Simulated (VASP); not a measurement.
# GaN in VASP: single point with r2SCAN

Aim: the single point of GaN with r2SCAN.

Program: VASP 6.6.1. These are calculated values, not measurements. Logs are shortened: lines on timing, memory, paths and dates and some standing lists are left out, and cuts for length are marked.

**1. The cell of the first run**

The cell holds a slab with vacuum, 2 atoms: a = 3.183 Å, b = 3.183 Å, c = 15.000 Å, α = 90.00°, β = 90.00°, γ = 120.00°.

**2. Single point, r2SCAN**

POSCAR

```
GaN
1.0
    3.1825500000      0.0000000000      0.0000000000
   -1.5912750000      2.7561690000      0.0000000000
    0.0000000000      0.0000000000     15.0000000000
Ga N
1 1
Direct
    0.3333330000      0.6666670000      0.5000000000
    0.6666670000      0.3333330000      0.5000000000
```

INCAR.step1

```
ALGO = Normal
EDIFF = 1E-5
ENCUT = 580
GGA = PE
GGA_COMPAT = F
ISMEAR = -1
LASPH = T
LCHARG = F
LREAL = F
LWAVE = T
NBANDS = 16
NELM = 120
NELMDL = -8
PREC = Accurate
SIGMA = 0.05
```

INCAR.step2

```
ALGO = Normal
EDIFF = 1E-6
ENCUT = 580
GGA_COMPAT = F
ISIF = 2
ISMEAR = -1
ISTART = 1
LASPH = T
LCHARG = F
LMIXTAU = T
LREAL = F
LWAVE = F
METAGGA = R2SCAN
NBANDS = 16
NELM = 120
PREC = Accurate
SIGMA = 0.05
```

KPOINTS

```
k-points
0
Gamma
  9 9 1
```

Potentials or basis: VASP PAW PBE potentials, release 64 (Ga_d, N).

Started as:

```console
cat potpaw_PBE.64/Ga_d/POTCAR potpaw_PBE.64/N/POTCAR > POTCAR
cp INCAR.step1 INCAR
mpirun -np 1 vasp_std > vasp.out
cp INCAR.step2 INCAR
mpirun -np 1 vasp_std > vasp.out
```

OUTCAR:

```text
EDIFF = 1E-6
   ENCUT = 580
   ISIF = 2
   ISMEAR = -1
   ISTART = 1
   LASPH = T
   LREAL = F
   METAGGA = R2SCAN
   NELM = 120
   PREC = Accurate

 ion  position               nearest neighbor table
   1  0.333  0.667  0.500-   2 1.84   2 1.84   2 1.84
   2  0.667  0.333  0.500-   1 1.84   1 1.84   1 1.84

  LATTYP: Found a hexagonal cell.
 ALAT       =     3.1825500000
 C/A-ratio  =     4.7132016779

  Lattice vectors:

 A1 = (   3.1825500000,   0.0000000000,   0.0000000000)
 A2 = (  -1.5912750000,   2.7561690000,   0.0000000000)
 A3 = (   0.0000000000,   0.0000000000,  15.0000000000)

Analysis of symmetry for initial positions (statically):
=====================================================================
 Subroutine PRICEL returns:
 Original cell was already a primitive cell.

 Routine SETGRP: Setting up the symmetry group for a
 hexagonal supercell.

 Subroutine GETGRP returns: Found 12 space group operations
 (whereof 12 operations were pure point group operations)
 out of a pool of 24 trial point group operations.

The static configuration has the point symmetry D_3h.

Analysis of symmetry for dynamics (positions and initial velocities):
=====================================================================
 Subroutine PRICEL returns:
 Original cell was already a primitive cell.

 Routine SETGRP: Setting up the symmetry group for a
 hexagonal supercell.

 Subroutine GETGRP returns: Found 12 space group operations
 (whereof 12 operations were pure point group operations)
 out of a pool of 24 trial point group operations.

The dynamic configuration has the point symmetry D_3h.

 Subroutine INISYM returns: Found 12 space group operations
 (whereof 12 operations are pure point group operations),
 and found     1 'primitive' translations

----------------------------------------------------------------------------------------

                                     Primitive cell

  volume of cell :     131.5747

  direct lattice vectors                    reciprocal lattice vectors
     3.182550000  0.000000000  0.000000000     0.314213445  0.181411227  0.000000000
    -1.591275000  2.756169000  0.000000000     0.000000000  0.362822454  0.000000000
     0.000000000  0.000000000 15.000000000     0.000000000  0.000000000  0.066666667

  length of vectors
     3.182550000  3.182549871 15.000000000     0.362822439  0.362822454  0.066666667

  position of ions in fractional coordinates (direct lattice)
     0.333333000  0.666667000  0.500000000
     0.666667000  0.333333000  0.500000000

  ion indices of the primitive-cell ions
   primitive index   ion index
                 1           1
                 2           2

----------------------------------------------------------------------------------------

 KPOINTS: k-points

Automatic generation of k-mesh.
 Grid dimensions read from file:
 generate k-points for:    9    9    1

 Generating k-lattice:

  Cartesian coordinates                     Fractional coordinates (reciprocal lattice)
     0.034912605  0.020156803  0.000000000     0.111111111  0.000000000  0.000000000
     0.000000000  0.040313606  0.000000000     0.000000000  0.111111111  0.000000000
     0.000000000  0.000000000  0.066666667     0.000000000  0.000000000  1.000000000

  Length of vectors
     0.040313604  0.040313606  0.066666667

  Shift w.r.t. Gamma in fractional coordinates (k-lattice)
     0.000000000  0.000000000  0.000000000

 Subroutine IBZKPT returns following result:
 ===========================================

 Found     12 irreducible k-points:

 Following reciprocal coordinates:
            Coordinates               Weight
  0.000000  0.000000  0.000000      1.000000
  0.111111 -0.000000  0.000000      6.000000
  0.222222  0.000000  0.000000      6.000000
  0.333333  0.000000  0.000000      6.000000
  0.444444  0.000000  0.000000      6.000000
  0.111111  0.111111  0.000000      6.000000
  0.222222  0.111111  0.000000     12.000000
  0.333333  0.111111  0.000000     12.000000
  0.444444  0.111111  0.000000      6.000000
  0.222222  0.222222  0.000000      6.000000
  0.333333  0.222222  0.000000     12.000000
  0.333333  0.333333  0.000000      2.000000
   k-points           NKPTS =     12   k-points in BZ     NKDIM =     12   number of bands    NBANDS=     16
   number of dos      NEDOS =    301   number of ions     NIONS =      2
   total plane-waves  NPLWV =  94080
   dimension x,y,z NGX =    28 NGY =   28 NGZ =  120
   dimension x,y,z NGXF=    56 NGYF=   56 NGZF=  240
   ions per type =               1   1
   NGX,Y,Z   is equivalent  to a cutoff of  14.63, 14.63, 13.30 a.u.
   NGXF,Y,Z  is equivalent  to a cutoff of  29.25, 29.25, 26.60 a.u.
 SYSTEM =  unknown system
   PREC   = accura    normal or accurate (medium, high low for compatibility)
   ISTART =      1    job   : 0-new  1-cont  2-samecut
   ICHARG =      0    charge: 1-file 2-atom 10-const
   ISPIN  =      1    spin polarized calculation?
   LNONCOLLINEAR =      F non collinear calculations
   LSORBIT =      F    spin-orbit coupling
   LASPH  =      T    aspherical Exc in radial PAW
   ENCUT  =  580.0 eV  42.63 Ry    6.53 a.u.   6.25  6.25 29.46*2*pi/ulx,y,z
   NELM   =    120;   NELMIN=  2; NELMDL=  0     # of ELM steps
   EDIFF  = 0.1E-05   stopping-criterion for ELM
   LREAL  =      F    real-space projection
   EDIFFG = 0.1E-04   stopping-criterion for IOM
   NSW    =      0    number of steps for IOM
   IBRION =     -1    ionic relax: 0-MD 1-quasi-New 2-CG
   NFREE  =      0    steps in history (QN), initial steepest desc. (CG)
   ISIF   =      2    stress and relaxation
   ISYM   =      2    0-nonsym 1-usesym 2-fastsym
   POTIM  = 0.5000    time-step for ionic-motion
   TEBEG  =    0.0;   TEEND  =   0.0 temperature during run
   PSTRESS=    0.0 pullay stress
   NELECT =      18.0000    total number of electrons
   NUPDOWN=      -1.0000    fix difference up-down
   EMIN   =  10.00;   EMAX   =-10.00  energy-range for DOS
   EFERMI =   0.00;   METHOD = LEGACY
   ISMEAR =    -1;   SIGMA  =   0.05  broadening in eV -4-tet -1-fermi 0-gaus
   EFERMI_NEDOS =   21; number of points for ismear=-14 and -15
   IALGO  =     38    algorithm
   IMIX   =      4    mixing-type and parameters
     AMIX     =   0.40;   BMIX     =  1.00
     AMIX_MAG =   1.60;   BMIX_MAG =  1.00
  volume/ion in A,a.u.               =      65.79       443.95
  Fermi-wavevector in a.u.,A,eV,Ry     =   0.843545  1.594069  9.681471  0.711568
  Thomas-Fermi vector in A             =   1.958430
   LORBIT       =      0    0 simple, 1 ext, 2 COOP (PROOUT), +10 PAW based schemes
   METAGGA = R2SCAN    functional components
   LHFCALC =     F    Hartree Fock is set to
   AEXX    =    0.0000 exact exchange contribution
   IVDW    =     0    specifies the selected vdW correction
   LEPSILON=     F    determine dielectric tensor
   LRPA    =     F    only Hartree local field effects (RPA)
 non-spin polarized calculation
  energy-cutoff  :      580.00
  volume of cell :      131.57
 maximum number of plane-waves:      4185
 NGX is ok and might be reduce to    28
   NGX = 13   NGY = 13   NGZ = 59

 number of electron      18.0000003 magnetization

 Free energy of the ion-electron system (eV)
  ---------------------------------------------------
  ext. energy  EPLUGINS =         0.00000000
  ---------------------------------------------------
  free energy    TOTEN  =       -20.97943758 eV

  energy without entropy =      -20.97943758  energy(sigma->0) =      -20.97943758

 E-fermi :  -2.7496     XC(G=0):  -2.9357

 val. band max:       -3.7797902626   @ k =   0.3333   0.3333   0.0000
 cond. band min:      -1.0401419634   @ k =   0.0000   0.0000   0.0000
 fundamental gap:      2.7396482992
 Fermi energy:        -2.7495907111

 k-point     1 :       0.0000    0.0000    0.0000
  band No.  band energies     occupation
      1     -19.8375      2.00000
      2     -17.4419      2.00000
      3     -17.4419      2.00000
      4     -17.1352      2.00000
      5     -17.1352      2.00000
      6     -16.5465      2.00000
[... 8 lines left out ...]
     15       5.8947      0.00000
     16       6.3284      0.00000

 k-point     2 :       0.1111   -0.0000    0.0000
  band No.  band energies     occupation
      1     -19.7361      2.00000
      2     -17.4438      2.00000
      3     -17.4032      2.00000
      4     -17.1524      2.00000
      5     -17.1376      2.00000
      6     -16.4858      2.00000
[... 8 lines left out ...]
     15       6.1677      0.00000
     16       6.3521      0.00000

 k-point     3 :       0.2222    0.0000    0.0000
  band No.  band energies     occupation
      1     -19.4890      2.00000
      2     -17.4287      2.00000
      3     -17.3026      2.00000
      4     -17.1947      2.00000
      5     -17.1438      2.00000
      6     -16.2884      2.00000
[... 8 lines left out ...]
     15       6.1881      0.00000
     16       6.5060      0.00000

 k-point     4 :       0.3333    0.0000    0.0000
  band No.  band energies     occupation
      1     -19.2401      2.00000
      2     -17.3773      2.00000
      3     -17.2411      2.00000
      4     -17.1832      2.00000
      5     -17.1508      2.00000
      6     -15.9252      2.00000
[... 8 lines left out ...]
     15       6.4173      0.00000
     16       6.9870      0.00000

 k-point     5 :       0.4444    0.0000    0.0000
  band No.  band energies     occupation
      1     -19.1062      2.00000
      2     -17.3277      2.00000
      3     -17.2704      2.00000
      4     -17.1554      2.00000
      5     -17.1020      2.00000
      6     -15.5288      2.00000
[... 8 lines left out ...]
     15       6.9774      0.00000
     16       7.3685      0.00000

 k-point     6 :       0.1111    0.1111    0.0000
  band No.  band energies     occupation
      1     -19.5615      2.00000
      2     -17.4426      2.00000
      3     -17.3288      2.00000
      4     -17.1809      2.00000
      5     -17.1431      2.00000
      6     -16.3553      2.00000
[... 8 lines left out ...]
     15       6.4478      0.00000
     16       6.4818      0.00000

 k-point     7 :       0.2222    0.1111    0.0000
  band No.  band energies     occupation
      1     -19.3139      2.00000
      2     -17.4174      2.00000
      3     -17.2222      2.00000
      4     -17.2154      2.00000
      5     -17.1525      2.00000
      6     -16.0597      2.00000
[... 8 lines left out ...]
     15       6.0521      0.00000
     16       6.8245      0.00000

 k-point     8 :       0.3333    0.1111    0.0000
  band No.  band energies     occupation
      1     -19.1288      2.00000
      2     -17.3668      2.00000
      3     -17.2570      2.00000
      4     -17.1610      2.00000
      5     -17.1241      2.00000
      6     -15.6257      2.00000
[... 8 lines left out ...]
     15       6.8731      0.00000
     16       7.2701      0.00000

 k-point     9 :       0.4444    0.1111    0.0000
  band No.  band energies     occupation
      1     -19.0667      2.00000
      2     -17.3397      2.00000
      3     -17.2704      2.00000
      4     -17.1644      2.00000
      5     -17.0909      2.00000
      6     -15.3740      2.00000
[... 8 lines left out ...]
     15       7.1503      0.00000
     16       7.4905      0.00000

 k-point    10 :       0.2222    0.2222    0.0000
  band No.  band energies     occupation
      1     -19.1345      2.00000
      2     -17.3990      2.00000
      3     -17.2466      2.00000
      4     -17.1683      2.00000
      5     -17.1318      2.00000
      6     -15.6526      2.00000
[... 8 lines left out ...]
     15       6.5183      0.00000
     16       7.2252      0.00000

 k-point    11 :       0.3333    0.2222    0.0000
  band No.  band energies     occupation
      1     -19.0321      2.00000
      2     -17.3730      2.00000
      3     -17.2597      2.00000
      4     -17.1809      2.00000
      5     -17.0957      2.00000
      6     -15.2565      2.00000
[... 8 lines left out ...]
     15       7.2999      0.00000
     16       7.6796      0.00000

 k-point    12 :       0.3333    0.3333    0.0000
  band No.  band energies     occupation
      1     -18.9941      2.00000
      2     -17.3757      2.00000
      3     -17.2564      2.00000
      4     -17.1930      2.00000
      5     -17.0926      2.00000
      6     -15.0807      2.00000
[... 8 lines left out ...]
     15       8.2626      0.00000
     16       8.3448      0.00000

------------------------ aborting loop because EDIFF is reached ----------------------------------------

  FORCE on cell =-STRESS in cart. coord.  units (eV):
  Direction    XX          YY          ZZ          XY          YZ          ZX
  --------------------------------------------------------------------------------------
  -------------------------------------------------------------------------------------
  Total        0.2141960      0.2141959     -0.0146851      0.0000000     -0.0000000      0.0000000
  in kB        2.6082520      2.6082517     -0.1788191      0.0000000     -0.0000000      0.0000000
  external PRESSURE =       1.6792282 kB  Pullay stress =       0.0000000 kB

 VOLUME and BASIS-vectors are now :
 -----------------------------------------------------------------------------
  energy-cutoff  :      580.00
  volume of cell :      131.57
      direct lattice vectors                 reciprocal lattice vectors
     3.182550000  0.000000000  0.000000000     0.314213445  0.181411227  0.000000000
    -1.591275000  2.756169000  0.000000000     0.000000000  0.362822454  0.000000000
     0.000000000  0.000000000 15.000000000     0.000000000  0.000000000  0.066666667

 POSITION                                       TOTAL-FORCE (eV/Angst)
 -----------------------------------------------------------------------------------
     -0.00000      1.83745      7.50000        -0.000000      0.000000      0.000000
      1.59128      0.91872      7.50000         0.000000      0.000000      0.000000
 -----------------------------------------------------------------------------------
    total drift:                               -0.000502      0.000290      0.000000

  FREE ENERGIE OF THE ION-ELECTRON SYSTEM (eV)
  ---------------------------------------------------
  free  energy   TOTEN  =       -20.9794375831 eV

  energy  without entropy=      -20.9794375830  energy(sigma->0) =      -20.97943758
```

It took 4 min on 1 thread of Intel Xeon (Emerald Rapids), shared host; peak memory 0.33 GiB.

What came out:

```yaml
Free_energy: -20.9794 eV
Band_gap_on_the_k_mesh: 2.74 eV (least direct gap 2.91 eV)
```

Caveat: there is no dipole correction, which matters where the two faces differ; the PAW data sets were made with another functional, which shifts forces and pressure a little.
